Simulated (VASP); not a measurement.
# NaH (Fm-3m) in VASP: further runs

NaH is run at these levels: PBE; tasks: single point, relaxation of cell and atoms.

Everything below comes from runs of VASP 6.6.1. Logs are shortened: lines on timing, memory, paths and dates and some standing lists are left out, and cuts for length are marked.

## Step 1: The cell of the first run

It takes space group Fm-3m (No. 225, cubic). Conventional cell: a = 5.165 Å, b = 5.165 Å, c = 5.165 Å, α = 90.00°, β = 90.00°, γ = 90.00°. Na (site symmetry m-3m) has 6 H at 2.58 Å within 3.4 Å. Within 3.4 Å of H (site symmetry m-3m) lie 6 Na at 2.58 Å.

## Step 2: Single point, PBE

Contents of INCAR:

```
  PREC = Accurate
  ENCUT = 500
  EDIFF = 1E-6
  ISMEAR = 0
  SIGMA = 0.1
  LREAL = False
  LASPH = True
  NELM = 120
  ALGO = Normal
  ISIF = 2
  LWAVE = False
  LCHARG = False
  GGA = PE
  NBANDS = 11
  GGA_COMPAT = False
```

Contents of KPOINTS:

```
Automatic mesh
0
Gamma
  6 6 6
```

Contents of POSCAR:

```
NaH
1.0
    0.0000000000      2.5824686765      2.5824686765
    2.5824686765      0.0000000000      2.5824686765
    2.5824686765      2.5824686765      0.0000000000
Na H
1 1
Direct
    0.0000000000      0.0000000000      0.0000000000
    0.5000000000      0.5000000000      0.5000000000
```

Potentials or basis: VASP PAW PBE potentials, release 64 (Na_pv, H).

The run is started by

```console
$ cat potpaw_PBE.64/Na_pv/POTCAR potpaw_PBE.64/H/POTCAR > POTCAR
$ mpirun -np 1 vasp_std > vasp.out
```

OUTCAR:

```text
PREC = Accurate
   ENCUT = 500
   EDIFF = 1E-6
   ISMEAR = 0
   LREAL = False
   LASPH = True
   NELM = 120
   ISIF = 2
   GGA = PE

 ion  position               nearest neighbor table
   1  0.000  0.000  0.000-
   2  0.500  0.500  0.500-

  LATTYP: Found a face centered cubic cell.
 ALAT       =     5.1649373530

  Lattice vectors:

 A1 = (   0.0000000000,   2.5824686765,   2.5824686765)
 A2 = (   2.5824686765,   0.0000000000,   2.5824686765)
 A3 = (   2.5824686765,   2.5824686765,   0.0000000000)

Analysis of symmetry for initial positions (statically):
=====================================================================
 Subroutine PRICEL returns:
 Original cell was already a primitive cell.

 Routine SETGRP: Setting up the symmetry group for a
 face centered cubic supercell.

 Subroutine GETGRP returns: Found 48 space group operations
 (whereof 48 operations were pure point group operations)
 out of a pool of 48 trial point group operations.

The static configuration has the point symmetry O_h .

Analysis of symmetry for dynamics (positions and initial velocities):
=====================================================================
 Subroutine PRICEL returns:
 Original cell was already a primitive cell.

 Routine SETGRP: Setting up the symmetry group for a
 face centered cubic supercell.

 Subroutine GETGRP returns: Found 48 space group operations
 (whereof 48 operations were pure point group operations)
 out of a pool of 48 trial point group operations.

The dynamic configuration has the point symmetry O_h .

 Subroutine INISYM returns: Found 48 space group operations
 (whereof 48 operations are pure point group operations),
 and found     1 'primitive' translations

----------------------------------------------------------------------------------------

                                     Primitive cell

  volume of cell :      34.4457

  direct lattice vectors                    reciprocal lattice vectors
     0.000000000  2.582468677  2.582468677    -0.193613191  0.193613191  0.193613191
     2.582468677  0.000000000  2.582468677     0.193613191 -0.193613191  0.193613191
     2.582468677  2.582468677  0.000000000     0.193613191  0.193613191 -0.193613191

  length of vectors
     3.652162227  3.652162227  3.652162227     0.335347883  0.335347883  0.335347883

[... 75 lines left out ...]
   IBRION =     -1    ionic relax: 0-MD 1-quasi-New 2-CG
   NFREE  =      0    steps in history (QN), initial steepest desc. (CG)
   ISIF   =      2    stress and relaxation
   ISYM   =      2    0-nonsym 1-usesym 2-fastsym
   POTIM  = 0.5000    time-step for ionic-motion
   TEBEG  =    0.0;   TEEND  =   0.0 temperature during run
   PSTRESS=    0.0 pullay stress
   NELECT =       8.0000    total number of electrons
   NUPDOWN=      -1.0000    fix difference up-down
   EMIN   =  10.00;   EMAX   =-10.00  energy-range for DOS
   EFERMI =   0.00;   METHOD = LEGACY
   ISMEAR =     0;   SIGMA  =   0.10  broadening in eV -4-tet -1-fermi 0-gaus
   EFERMI_NEDOS =   21; number of points for ismear=-14 and -15
   IALGO  =     38    algorithm
   IMIX   =      4    mixing-type and parameters
     AMIX     =   0.40;   BMIX     =  1.00
     AMIX_MAG =   1.60;   BMIX_MAG =  1.00
  volume/ion in A,a.u.               =      17.22       116.23
  Fermi-wavevector in a.u.,A,eV,Ry     =   1.006298  1.901627 13.777733  1.012635
  Thomas-Fermi vector in A             =   2.139031
   LORBIT       =      0    0 simple, 1 ext, 2 COOP (PROOUT), +10 PAW based schemes
   GGA     = PE    functional components
   LHFCALC =     F    Hartree Fock is set to
   AEXX    =    0.0000 exact exchange contribution
   IVDW    =     0    specifies the selected vdW correction
   LEPSILON=     F    determine dielectric tensor
   LRPA    =     F    only Hartree local field effects (RPA)
 non-spin polarized calculation
 Gauss-broadening in eV      SIGMA  =   0.10
  energy-cutoff  :      500.00
  volume of cell :       34.45
 maximum number of plane-waves:       893
 NGX is ok and might be reduce to    28
   NGX = 13   NGY = 13   NGZ = 13

 number of electron       8.0000009 magnetization

 Free energy of the ion-electron system (eV)
  ---------------------------------------------------
  ext. energy  EPLUGINS =         0.00000000
  ---------------------------------------------------
  free energy    TOTEN  =        -5.01547725 eV

  energy without entropy =       -5.01547725  energy(sigma->0) =       -5.01547725

 E-fermi :  -1.1533     XC(G=0):  -7.1286

 val. band max:       -1.7087884370   @ k =  -0.3333   0.5000   0.1667
 cond. band min:       1.7675050425   @ k =   0.5000   0.0000   0.0000
 fundamental gap:      3.4762934796
 Fermi energy:        -1.1533284599

 k-point     1 :       0.0000    0.0000    0.0000
  band No.  band energies     occupation
      1     -24.1581      2.00000
      2     -24.1581      2.00000
      3     -24.1581      2.00000
      4      -4.7578      2.00000
      5       7.1158      0.00000
      6      12.5053      0.00000
      7      12.5053      0.00000
      8      12.5053      0.00000
      9      12.9245      0.00000
     10      12.9245      0.00000
     11      12.9245      0.00000
[... 197 lines left out ...]
 k-point    16 :      -0.3333    0.5000    0.1667
  band No.  band energies     occupation
      1     -24.1932      2.00000
      2     -24.1806      2.00000
      3     -24.1748      2.00000
      4      -1.7088      2.00000
      5       3.1678      0.00000
      6       4.8646      0.00000
      7       5.8818      0.00000
      8      11.3684      0.00000
      9      11.8295      0.00000
     10      16.5710      0.00000
     11      17.1204      0.00000

------------------------ aborting loop because EDIFF is reached ----------------------------------------

  FORCE on cell =-STRESS in cart. coord.  units (eV):
  Direction    XX          YY          ZZ          XY          YZ          ZX
  --------------------------------------------------------------------------------------
  -------------------------------------------------------------------------------------
  Total       -0.7049538     -0.7049538     -0.7049538      0.0000000      0.0000000      0.0000000
  in kB      -32.7895975    -32.7895975    -32.7895975      0.0000000      0.0000000      0.0000000
  external PRESSURE =     -32.7895975 kB  Pullay stress =       0.0000000 kB

 VOLUME and BASIS-vectors are now :
 -----------------------------------------------------------------------------
  energy-cutoff  :      500.00
  volume of cell :       34.45
      direct lattice vectors                 reciprocal lattice vectors
     0.000000000  2.582468677  2.582468677    -0.193613191  0.193613191  0.193613191
     2.582468677  0.000000000  2.582468677     0.193613191 -0.193613191  0.193613191
     2.582468677  2.582468677  0.000000000     0.193613191  0.193613191 -0.193613191

 POSITION                                       TOTAL-FORCE (eV/Angst)
 -----------------------------------------------------------------------------------
      0.00000      0.00000      0.00000         0.000000      0.000000     -0.000000
      2.58247      2.58247      2.58247        -0.000000     -0.000000      0.000000
 -----------------------------------------------------------------------------------
    total drift:                               -0.000000      0.000000      0.000000

  FREE ENERGIE OF THE ION-ELECTRON SYSTEM (eV)
  ---------------------------------------------------
  free  energy   TOTEN  =        -5.0154772503 eV

  energy  without entropy=       -5.0154772503  energy(sigma->0) =       -5.01547725
```

Run time: 5.1 s. Hardware: 1 thread of AMD EPYC 7R13 (Zen 3), shared host; peak memory 0.12 GiB.

Results:

```yaml
Free_energy: -5.0155 eV
Pressure: -3.3 GPa
Band_gap_on_the_k_mesh: 3.48 eV (least direct gap 4.19 eV)
```

Caveat: the cell stands under tension.

## Step 3: Single point, PBE

This run uses another cell than the first one, of 14.15 Å³/atom.

Contents of INCAR:

```
SYSTEM = NaH
PREC     = Accurate       ! precision mode
ENCUT    = 500            ! plane-wave cutoff, eV
EDIFF    = 1E-6           ! SCF threshold, eV
ISMEAR   = 0              ! smearing method
SIGMA    = 0.02           ! smearing width, eV
LREAL    = .False.        ! projectors in reciprocal space
LASPH    = .True.         ! aspherical terms in the spheres
NELM     = 120            ! most SCF steps
ALGO     = Normal         ! electronic algorithm
ISIF     = 2              ! what is computed and relaxed
LWAVE    = .False.        ! write WAVECAR
LCHARG   = .True.         ! write CHGCAR
GGA      = PE             ! functional
LELF     = .True.         ! ELF
LVHAR    = .True.       
NBANDS   = 11             ! bands
GGA_COMPAT= .False.
```

Contents of KPOINTS:

```
regular mesh
0
Gamma
  8 8 8
  0 0 0
```

Contents of POSCAR:

```
NaH
1.0
    0.0000000000      2.4187325733      2.4187325733
    2.4187325733      0.0000000000      2.4187325733
    2.4187325733      2.4187325733      0.0000000000
Na H
1 1
Direct
    0.0000000000      0.0000000000      0.0000000000
    0.5000000000      0.5000000000      0.5000000000
```

Potentials or basis: VASP PAW PBE potentials, release 64 (Na_pv, H).

The run is started by

```console
$ cat potpaw_PBE.64/Na_pv/POTCAR potpaw_PBE.64/H/POTCAR > POTCAR
$ mpirun -np 1 vasp_std > vasp.out
```

OUTCAR:

```text
SYSTEM = NaH
   PREC = Accurate
   ENCUT = 500
   EDIFF = 1E-6
   ISMEAR = 0
   LREAL = .False.
   LASPH = .True.
   NELM = 120
   ISIF = 2
   GGA = PE

 ion  position               nearest neighbor table
   1  0.000  0.000  0.000-
   2  0.500  0.500  0.500-

  LATTYP: Found a face centered cubic cell.
 ALAT       =     4.8374651466

  Lattice vectors:

 A1 = (   0.0000000000,   2.4187325733,   2.4187325733)
 A2 = (   2.4187325733,   0.0000000000,   2.4187325733)
 A3 = (   2.4187325733,   2.4187325733,   0.0000000000)

Analysis of symmetry for initial positions (statically):
=====================================================================
 Subroutine PRICEL returns:
 Original cell was already a primitive cell.

 Routine SETGRP: Setting up the symmetry group for a
 face centered cubic supercell.

 Subroutine GETGRP returns: Found 48 space group operations
 (whereof 48 operations were pure point group operations)
 out of a pool of 48 trial point group operations.

The static configuration has the point symmetry O_h .

Analysis of symmetry for dynamics (positions and initial velocities):
=====================================================================
 Subroutine PRICEL returns:
 Original cell was already a primitive cell.

 Routine SETGRP: Setting up the symmetry group for a
 face centered cubic supercell.

 Subroutine GETGRP returns: Found 48 space group operations
 (whereof 48 operations were pure point group operations)
 out of a pool of 48 trial point group operations.

The dynamic configuration has the point symmetry O_h .

 Subroutine INISYM returns: Found 48 space group operations
 (whereof 48 operations are pure point group operations),
 and found     1 'primitive' translations

----------------------------------------------------------------------------------------

                                     Primitive cell

  volume of cell :      28.3005

[... 110 lines left out ...]
  Fermi-wavevector in a.u.,A,eV,Ry     =   1.074419  2.030357 15.706239  1.154376
  Thomas-Fermi vector in A             =   2.210247
   LORBIT       =      0    0 simple, 1 ext, 2 COOP (PROOUT), +10 PAW based schemes
   GGA     = PE    functional components
   LHFCALC =     F    Hartree Fock is set to
   AEXX    =    0.0000 exact exchange contribution
   IVDW    =     0    specifies the selected vdW correction
   LEPSILON=     F    determine dielectric tensor
   LRPA    =     F    only Hartree local field effects (RPA)
 non-spin polarized calculation
 Gauss-broadening in eV      SIGMA  =   0.02
  energy-cutoff  :      500.00
  volume of cell :       28.30
 maximum number of plane-waves:       730
 NGX is ok and might be reduce to    28
   NGX = 13   NGY = 13   NGZ = 13

 number of electron       8.0000000 magnetization

 Free energy of the ion-electron system (eV)
  ---------------------------------------------------
  ext. energy  EPLUGINS =         0.00000000
  ---------------------------------------------------
  free energy    TOTEN  =        -5.08739902 eV

  energy without entropy =       -5.08739902  energy(sigma->0) =       -5.08739902

 E-fermi :  -0.9939     XC(G=0):  -7.7599

 val. band max:       -1.1234834016   @ k =  -0.2500   0.5000   0.2500
 cond. band min:       2.6315621009   @ k =   0.5000   0.0000   0.0000
 fundamental gap:      3.7550455025
 Fermi energy:        -0.9939071369

 k-point     1 :       0.0000    0.0000    0.0000
  band No.  band energies     occupation
      1     -23.2312      2.00000
      2     -23.2312      2.00000
      3     -23.2312      2.00000
      4      -4.7325      2.00000
      5       9.2677      0.00000
      6      14.4556      0.00000
      7      14.4556      0.00000
      8      14.4556      0.00000
      9      15.3065      0.00000
     10      15.3065      0.00000
     11      15.3065      0.00000
[... 309 lines left out ...]
 k-point    24 :      -0.3750    0.2500    0.1250
  band No.  band energies     occupation
      1     -23.3096      2.00000
      2     -23.2653      2.00000
      3     -23.2498      2.00000
      4      -1.6052      2.00000
      5       3.4140      0.00000
      6       6.6839      0.00000
      7       9.8730      0.00000
      8      13.7677      0.00000
      9      14.9962      0.00000
     10      18.2095      0.00000
     11      20.3070      0.00000

 [... further k-points ...]
[... 5 lines left out ...]
  --------------------------------------------------------------------------------------
  -------------------------------------------------------------------------------------
  Total       -0.0261804     -0.0261804     -0.0261804      0.0000000      0.0000000     -0.0000000
  in kB       -1.4821516     -1.4821516     -1.4821516      0.0000000      0.0000000     -0.0000000
  external PRESSURE =      -1.4821516 kB  Pullay stress =       0.0000000 kB

 VOLUME and BASIS-vectors are now :
 -----------------------------------------------------------------------------
  energy-cutoff  :      500.00
  volume of cell :       28.30
      direct lattice vectors                 reciprocal lattice vectors
     0.000000000  2.418732573  2.418732573    -0.206719836  0.206719836  0.206719836
     2.418732573  0.000000000  2.418732573     0.206719836 -0.206719836  0.206719836
     2.418732573  2.418732573  0.000000000     0.206719836  0.206719836 -0.206719836

 POSITION                                       TOTAL-FORCE (eV/Angst)
 -----------------------------------------------------------------------------------
      0.00000      0.00000      0.00000        -0.000000      0.000000      0.000000
      2.41873      2.41873      2.41873         0.000000      0.000000     -0.000000
 -----------------------------------------------------------------------------------
    total drift:                               -0.000000      0.000000      0.000000

  FREE ENERGIE OF THE ION-ELECTRON SYSTEM (eV)
  ---------------------------------------------------
  free  energy   TOTEN  =        -5.0873990214 eV

  energy  without entropy=       -5.0873990214  energy(sigma->0) =       -5.08739902
```

stdout:

```text
POSCAR found type information on POSCAR NaH
 POSCAR found :  2 types and       2 ions
 scaLAPACK will be used
 LDA part: xc-table for (Slater+PW92), standard interpolation
 POSCAR, INCAR and KPOINTS ok, starting setup
 FFT: planning ... GRIDC
 FFT: planning ... GRID_SOFT
 FFT: planning ... GRID
 WAVECAR not read
 entering main loop
```

Run time: 8.3 s. Hardware: 1 thread of AMD EPYC 7R13 (Zen 3), shared host; peak memory 0.12 GiB.

What came out:

* Free energy: -5.0874 eV
* Pressure: -0.1 GPa
* Band gap on the k mesh: 3.76 eV (least direct gap 4.61 eV)

A k mesh can miss the band edges.

(Continued in part 2 of 2.)
